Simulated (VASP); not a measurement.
# IrRu2 (Fm-3m) in VASP: relaxation of cell and atoms with PBE

Aim: the relaxation of cell and atoms of IrRu2 with PBE.

All numbers are computed with VASP 6.6.1; they aren't measurements. Logs are shortened: lines on timing, memory, paths and dates and some standing lists are left out, and cuts for length are marked.

## 1. The cell of the first run

It takes space group Fm-3m (No. 225, cubic). Conventional cell: a = 5.675 Å, b = 5.675 Å, c = 5.675 Å, α = 90.00°, β = 90.00°, γ = 90.00°. Ru (site symmetry -43m) has 4 Ir at 2.46 Å and 6 Ru at 2.84 Å within 3.2 Å. Ir (site symmetry m-3m) has 8 Ru at 2.46 Å within 3.2 Å.

The cell was generated, and may not be a known phase.

## 2. Relaxation of cell and atoms, PBE

Input file INCAR:

```
ALGO = Normal ; EDIFF = 1E-7
EDIFFG = -0.04 ; ENCUT = 500
GGA = PE ; GGA_COMPAT = False
IBRION = 2 ; ISIF = 3
ISMEAR = 0 ; LASPH = True
LCHARG = False ; LREAL = False
LWAVE = False ; NELM = 120
NELMIN = 4 ; NSW = 90
PREC = Accurate ; SIGMA = 0.1
```

Input file KPOINTS:

```
k-points
0
Gamma
  6 6 6
```

Input file POSCAR:

```
IrRu2
1.0
    0.0000000000      2.8375544600      2.8375544600
    2.8375544600      0.0000000000      2.8375544600
    2.8375544600      2.8375544600      0.0000000000
Ru Ir
2 1
Direct
    0.2500000000      0.2500000000      0.2500000000
    0.7500000000      0.7500000000      0.7500000000
    0.5000000000      0.5000000000      0.5000000000
```

Potentials or basis: VASP PAW PBE potentials, release 64 (Ru_pv, Ir).

Run with:

```bash
cat potpaw_PBE.64/Ru_pv/POTCAR potpaw_PBE.64/Ir/POTCAR > POTCAR
mpirun -np 1 vasp_std > vasp.out
```

OUTCAR:

```text
EDIFF = 1E-7
   EDIFFG = -0.04
   ENCUT = 500
   GGA = PE
   IBRION = 2
   ISIF = 3
   ISMEAR = 0
   LASPH = True
   LREAL = False
   NELM = 120
   NELMIN = 4
   NSW = 90
   PREC = Accurate

 ion  position               nearest neighbor table
   1  0.250  0.250  0.250-   3 2.46   3 2.46   3 2.46   3 2.46   2 2.84   2 2.84   2 2.84   2 2.84
                             2 2.84   2 2.84
   2  0.750  0.750  0.750-   3 2.46   3 2.46   3 2.46   3 2.46   1 2.84   1 2.84   1 2.84   1 2.84
                             1 2.84   1 2.84
   3  0.500  0.500  0.500-   1 2.46   1 2.46   1 2.46   1 2.46   2 2.46   2 2.46   2 2.46   2 2.46

  LATTYP: Found a face centered cubic cell.
 ALAT       =     5.6751089200

  Lattice vectors:

 A1 = (   0.0000000000,   2.8375544600,   2.8375544600)
 A2 = (   2.8375544600,   0.0000000000,   2.8375544600)
 A3 = (   2.8375544600,   2.8375544600,   0.0000000000)

Analysis of symmetry for initial positions (statically):
=====================================================================
 Subroutine PRICEL returns:
 Original cell was already a primitive cell.

 Routine SETGRP: Setting up the symmetry group for a
 face centered cubic supercell.

 Subroutine GETGRP returns: Found 48 space group operations
 (whereof 48 operations were pure point group operations)
 out of a pool of 48 trial point group operations.

The static configuration has the point symmetry O_h .

Analysis of symmetry for dynamics (positions and initial velocities):
=====================================================================
 Subroutine PRICEL returns:
 Original cell was already a primitive cell.

 Routine SETGRP: Setting up the symmetry group for a
 face centered cubic supercell.

 Subroutine GETGRP returns: Found 48 space group operations
 (whereof 48 operations were pure point group operations)
 out of a pool of 48 trial point group operations.

The dynamic configuration has the point symmetry O_h .

 Subroutine INISYM returns: Found 48 space group operations
 (whereof 48 operations are pure point group operations),
 and found     1 'primitive' translations

----------------------------------------------------------------------------------------

                                     Primitive cell

  volume of cell :      45.6944

  direct lattice vectors                    reciprocal lattice vectors
     0.000000000  2.837554460  2.837554460    -0.176208072  0.176208072  0.176208072
     2.837554460  0.000000000  2.837554460     0.176208072 -0.176208072  0.176208072
     2.837554460  2.837554460  0.000000000     0.176208072  0.176208072 -0.176208072

  length of vectors
     4.012908001  4.012908001  4.012908001     0.305201333  0.305201333  0.305201333

  position of ions in fractional coordinates (direct lattice)
     0.250000000  0.250000000  0.250000000
     0.750000000  0.750000000  0.750000000
     0.500000000  0.500000000  0.500000000

  ion indices of the primitive-cell ions
   primitive index   ion index
                 1           1
                 2           2
                 3           3

----------------------------------------------------------------------------------------

 KPOINTS: k-points

Automatic generation of k-mesh.
 Grid dimensions read from file:
 generate k-points for:    6    6    6

 Generating k-lattice:

  Cartesian coordinates                     Fractional coordinates (reciprocal lattice)
    -0.029368012  0.029368012  0.029368012     0.166666667  0.000000000  0.000000000
     0.029368012 -0.029368012  0.029368012     0.000000000  0.166666667  0.000000000
     0.029368012  0.029368012 -0.029368012     0.000000000  0.000000000  0.166666667

  Length of vectors
     0.050866889  0.050866889  0.050866889

  Shift w.r.t. Gamma in fractional coordinates (k-lattice)
     0.000000000  0.000000000  0.000000000

 Subroutine IBZKPT returns following result:
 ===========================================

 Found     16 irreducible k-points:

 Following reciprocal coordinates:
            Coordinates               Weight
  0.000000  0.000000  0.000000      1.000000
  0.166667  0.000000  0.000000      8.000000
  0.333333  0.000000  0.000000      8.000000
  0.500000  0.000000  0.000000      4.000000
  0.166667  0.166667  0.000000      6.000000
  0.333333  0.166667  0.000000     24.000000
[... 8 lines left out ...]
 -0.333333  0.333333  0.166667     24.000000
 -0.333333  0.500000  0.166667     12.000000
   k-points           NKPTS =     16   k-points in BZ     NKDIM =     16   number of bands    NBANDS=     22
   number of dos      NEDOS =    301   number of ions     NIONS =      3
   total plane-waves  NPLWV =  27000
   dimension x,y,z NGX =    30 NGY =   30 NGZ =   30
   dimension x,y,z NGXF=    60 NGYF=   60 NGZF=   60
   ions per type =               2   1
   NGX,Y,Z   is equivalent  to a cutoff of  12.43, 12.43, 12.43 a.u.
   NGXF,Y,Z  is equivalent  to a cutoff of  24.86, 24.86, 24.86 a.u.
 SYSTEM =  unknown system
   PREC   = accura    normal or accurate (medium, high low for compatibility)
   ISTART =      0    job   : 0-new  1-cont  2-samecut
   ICHARG =      2    charge: 1-file 2-atom 10-const
   ISPIN  =      1    spin polarized calculation?
   LNONCOLLINEAR =      F non collinear calculations
   LSORBIT =      F    spin-orbit coupling
   LASPH  =      T    aspherical Exc in radial PAW
   ENCUT  =  500.0 eV  36.75 Ry    6.06 a.u.   7.32  7.32  7.32*2*pi/ulx,y,z
   NELM   =    120;   NELMIN=  4; NELMDL= -5     # of ELM steps
   EDIFF  = 0.1E-06   stopping-criterion for ELM
   LREAL  =      F    real-space projection
   EDIFFG = -.4E-01   stopping-criterion for IOM
   NSW    =     90    number of steps for IOM
   IBRION =      2    ionic relax: 0-MD 1-quasi-New 2-CG
   NFREE  =      1    steps in history (QN), initial steepest desc. (CG)
   ISIF   =      3    stress and relaxation
   ISYM   =      2    0-nonsym 1-usesym 2-fastsym
   POTIM  = 0.5000    time-step for ionic-motion
   TEBEG  =    0.0;   TEEND  =   0.0 temperature during run
   PSTRESS=    0.0 pullay stress
   NELECT =      37.0000    total number of electrons
   NUPDOWN=      -1.0000    fix difference up-down
   EMIN   =  10.00;   EMAX   =-10.00  energy-range for DOS
   EFERMI =   0.00;   METHOD = LEGACY
   ISMEAR =     0;   SIGMA  =   0.10  broadening in eV -4-tet -1-fermi 0-gaus
   EFERMI_NEDOS =   21; number of points for ismear=-14 and -15
   IALGO  =     38    algorithm
   IMIX   =      4    mixing-type and parameters
     AMIX     =   0.40;   BMIX     =  1.00
     AMIX_MAG =   1.60;   BMIX_MAG =  1.00
  volume/ion in A,a.u.               =      15.23       102.79
  Fermi-wavevector in a.u.,A,eV,Ry     =   1.525883  2.883501 31.678697  2.328319
  Thomas-Fermi vector in A             =   2.633992
   LORBIT       =      0    0 simple, 1 ext, 2 COOP (PROOUT), +10 PAW based schemes
   GGA     = PE    functional components
   LHFCALC =     F    Hartree Fock is set to
   AEXX    =    0.0000 exact exchange contribution
   IVDW    =     0    specifies the selected vdW correction
   LEPSILON=     F    determine dielectric tensor
   LRPA    =     F    only Hartree local field effects (RPA)
 conjugate gradient relaxation of ions
 non-spin polarized calculation
 Gauss-broadening in eV      SIGMA  =   0.10
  energy-cutoff  :      500.00
  volume of cell :       45.69
 maximum number of plane-waves:      1211
 NGX is ok and might be reduce to    30

--------------------------------------- Ionic step        1  -------------------------------------------

 number of electron      37.0000012 magnetization

 Free energy of the ion-electron system (eV)
  ---------------------------------------------------
  ext. energy  EPLUGINS =         0.00000000
  ---------------------------------------------------
  free energy    TOTEN  =       -24.65355262 eV

  energy without entropy =      -24.62355398  energy(sigma->0) =      -24.63855330

 E-fermi :  10.5451     XC(G=0): -13.1990

 val. band max:       10.5115648464   @ k =   0.5000   0.3333   0.0000
 cond. band min:      10.5767843969   @ k =  -0.3333   0.1667   0.0000
 fundamental gap:      0.0652195505
 Fermi energy:        10.5451004788

 k-point     1 :       0.0000    0.0000    0.0000
  band No.  band energies     occupation
      1     -32.5086      2.00000
      2     -32.5086      2.00000
      3     -32.5086      2.00000
      4     -32.2214      2.00000
      5     -32.2214      2.00000
      6     -32.2214      2.00000
[... 14 lines left out ...]
     21      11.8276      0.00000
     22      11.8276      0.00000

 k-point     2 :       0.1667    0.0000    0.0000
  band No.  band energies     occupation
      1     -32.4893      2.00000
      2     -32.4893      2.00000
      3     -32.4851      2.00000
      4     -32.2491      2.00000
      5     -32.2405      2.00000
      6     -32.2405      2.00000
[... 14 lines left out ...]
     21      11.9735      0.00000
     22      11.9735      0.00000
[... 464 lines left out ...]
  FORCE on cell =-STRESS in cart. coord.  units (eV):
  Direction    XX          YY          ZZ          XY          YZ          ZX
  --------------------------------------------------------------------------------------
  -------------------------------------------------------------------------------------
  Total       -0.1529792     -0.1529792     -0.1529792     -0.0000000     -0.0000000      0.0000000
  in kB       -4.8339970     -4.8339970     -4.8339970     -0.0000000     -0.0000000      0.0000000
  external PRESSURE =      -4.8339970 kB  Pullay stress =       0.0000000 kB

 VOLUME and BASIS-vectors are now :
 -----------------------------------------------------------------------------
  energy-cutoff  :      500.00
  volume of cell :       50.70
      direct lattice vectors                 reciprocal lattice vectors
     0.000000000  2.937664255  2.937664255    -0.170203249  0.170203249  0.170203249
     2.937664255 -0.000000000  2.937664255     0.170203249 -0.170203249  0.170203249
     2.937664255  2.937664255 -0.000000000     0.170203249  0.170203249 -0.170203249

 POSITION                                       TOTAL-FORCE (eV/Angst)
 -----------------------------------------------------------------------------------
      1.46883      1.46883      1.46883        -0.000000      0.000000     -0.000000
      4.40650      4.40650      4.40650         0.000000     -0.000000      0.000000
      2.93766      2.93766      2.93766         0.000000     -0.000000      0.000000
 -----------------------------------------------------------------------------------
    total drift:                                0.000000      0.000000      0.000000

  FREE ENERGIE OF THE ION-ELECTRON SYSTEM (eV)
  ---------------------------------------------------
  free  energy   TOTEN  =       -25.0858366616 eV

  energy  without entropy=      -25.0497607050  energy(sigma->0) =      -25.06779868

--------------------------------------- Ionic step        5  -------------------------------------------

 number of electron      37.0000002 magnetization

 Free energy of the ion-electron system (eV)
  ---------------------------------------------------
  ext. energy  EPLUGINS =         0.00000000
  ---------------------------------------------------
  free energy    TOTEN  =       -25.08599785 eV

  energy without entropy =      -25.05007602  energy(sigma->0) =      -25.06803694

 E-fermi :   8.9489     XC(G=0): -12.6028

 val. band max:        8.9431265460   @ k =   0.5000   0.3333   0.0000
 cond. band min:       8.9564937530   @ k =  -0.3333   0.1667   0.0000
 fundamental gap:      0.0133672071
 Fermi energy:         8.9488697226

 k-point     1 :       0.0000    0.0000    0.0000
  band No.  band energies     occupation
      1     -33.9005      2.00000
      2     -33.9005      2.00000
      3     -33.9005      2.00000
      4     -33.7046      2.00000
      5     -33.7046      2.00000
      6     -33.7046      2.00000
[... 14 lines left out ...]
     21      10.0129      0.00000
     22      10.0129      0.00000

 k-point     2 :       0.1667    0.0000    0.0000
  band No.  band energies     occupation
      1     -33.8873      2.00000
      2     -33.8873      2.00000
      3     -33.8852      2.00000
      4     -33.7224      2.00000
      5     -33.7177      2.00000
      6     -33.7177      2.00000
[... 14 lines left out ...]
     21      10.1404      0.00000
     22      10.1404      0.00000
[... 353 lines left out ...]
  FORCE on cell =-STRESS in cart. coord.  units (eV):
  Direction    XX          YY          ZZ          XY          YZ          ZX
  --------------------------------------------------------------------------------------
  -------------------------------------------------------------------------------------
  Total        0.0002305      0.0002305      0.0002305     -0.0000000     -0.0000000     -0.0000000
  in kB        0.0072974      0.0072974      0.0072974     -0.0000000     -0.0000000     -0.0000000
  external PRESSURE =       0.0072974 kB  Pullay stress =       0.0000000 kB

 VOLUME and BASIS-vectors are now :
 -----------------------------------------------------------------------------
  energy-cutoff  :      500.00
  volume of cell :       50.60
      direct lattice vectors                 reciprocal lattice vectors
     0.000000000  2.935661610  2.935661610    -0.170319358  0.170319358  0.170319358
     2.935661610 -0.000000000  2.935661610     0.170319358 -0.170319358  0.170319358
     2.935661610  2.935661610 -0.000000000     0.170319358  0.170319358 -0.170319358

 POSITION                                       TOTAL-FORCE (eV/Angst)
 -----------------------------------------------------------------------------------
      1.46783      1.46783      1.46783        -0.000000      0.000000     -0.000000
      4.40349      4.40349      4.40349         0.000000     -0.000000      0.000000
      2.93566      2.93566      2.93566        -0.000000     -0.000000      0.000000
 -----------------------------------------------------------------------------------
    total drift:                                0.000000      0.000000      0.000000

  FREE ENERGIE OF THE ION-ELECTRON SYSTEM (eV)
  ---------------------------------------------------
  free  energy   TOTEN  =       -25.0859978460 eV

  energy  without entropy=      -25.0500760250  energy(sigma->0) =      -25.06803694

 reached required accuracy - stopping structural energy minimisation
```

It took 2.1 min on 1 thread of Intel Xeon 8481C, shared host; peak memory 0.18 GiB.

Results:

| Quantity | Value |
| --- | --- |
| Free energy | -25.0860 eV |
| Relaxed volume | 16.87 Å³/atom |
| Relaxed cell | a = 4.152 Å, b = 4.152 Å, c = 4.152 Å, α = 60.00°, β = 60.00°, γ = 60.00° |
| Space group after relaxing (to 0.1 Å) | Fm-3m (No. 225) |
| Pressure after relaxing | 0.0 GPa |
| Band gap on the k mesh | zero (an odd number of electrons rules out a gap without spin polarisation) |

Final structure:
```
Ru Ir
1.0
     0.00000    2.93566    2.93566
     2.93566    0.00000    2.93566
     2.93566    2.93566    0.00000
Ru Ir
2 1
Cartesian
  1.4678 1.4678 1.4678
  4.4035 4.4035 4.4035
  2.9357 2.9357 2.9357
```

Levels at points of the mesh, in eV from the Fermi level:
| k point | band 15 | band 16 | band 17 | band 18 | band 19 | band 20 | band 21 | band 22 |
| --- | --- | --- | --- | --- | --- | --- | --- | --- |
| (0.00, 0.00, 0.00) | -3.54 | 0.09 | 0.09 | 0.67 | 0.67 | 0.67 | 1.06 | 1.06 |
| (0.50, 0.00, 0.00) | -2.44 | -1.57 | -1.57 | -0.84 | 0.06 | 0.06 | 1.00 | 1.00 |
| (0.50, 0.50, 0.00) | -1.56 | -1.56 | -0.19 | -0.14 | 0.97 | 1.31 | 1.39 | 1.39 |

Caveat: spin-orbit coupling is left out, which moves the levels of the heavy elements.
